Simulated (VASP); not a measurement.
Runs of VASP 6.6.1 on BN. The structure is that of space group P6_3/mmc (No. 194), or close to it. The cells are those of the table. 

```csv
task,cell,k mesh,gap on the mesh (eV),pressure (GPa)
relaxation of cell and atoms,"relaxed to 12.5 GPa from a = 2.484, b = 2.484, c = 5.570 Å, angles 90.0, 90.0, 120.0°, 4 atoms",12 × 12 × 4,4.01,12.5
single point,"a = 2.475, b = 2.475, c = 5.342 Å, angles 90.0, 90.0, 120.0°, 4 atoms",18 × 18 × 6,3.96,(b)
single point,"a = 2.492, b = 2.492, c = 5.821 Å, angles 90.0, 90.0, 120.0°, 4 atoms",18 × 18 × 6,4.03,7.4
single point,"a = 2.484, b = 2.484, c = 5.570 Å, angles 90.0, 90.0, 120.0°, 4 atoms",18 × 18 × 6,4.01,(a)
```

Alike in all rows: level PBE+D3(BJ); potentials or basis VASP PAW PBE potentials, release 64 (B, N); no spin polarisation; cutoff (eV) 600; smearing gaussian 0.02 eV.

Q: Fill in the values left out.

A: (a) 12.4; (b) 18.6.

Caveats: the cell stands under pressure (at least some runs); the cell is relaxed towards a set pressure, so the run minimises the enthalpy, not the energy (at least some runs).

A k mesh can miss the band edges.

Wall times with 4 atoms in the input: PBE+D3(BJ) single point (3 runs), 46 to 82 s each; PBE+D3(BJ) cell relaxation, 92 s. They ran on one MPI rank of Intel Xeon (Emerald Rapids) or Intel Xeon 8481C. Launch command: `mpirun -np 1 vasp_std > vasp.out`. This isn't a like-for-like benchmark. The hosts were shared with other jobs, which can slow a run.
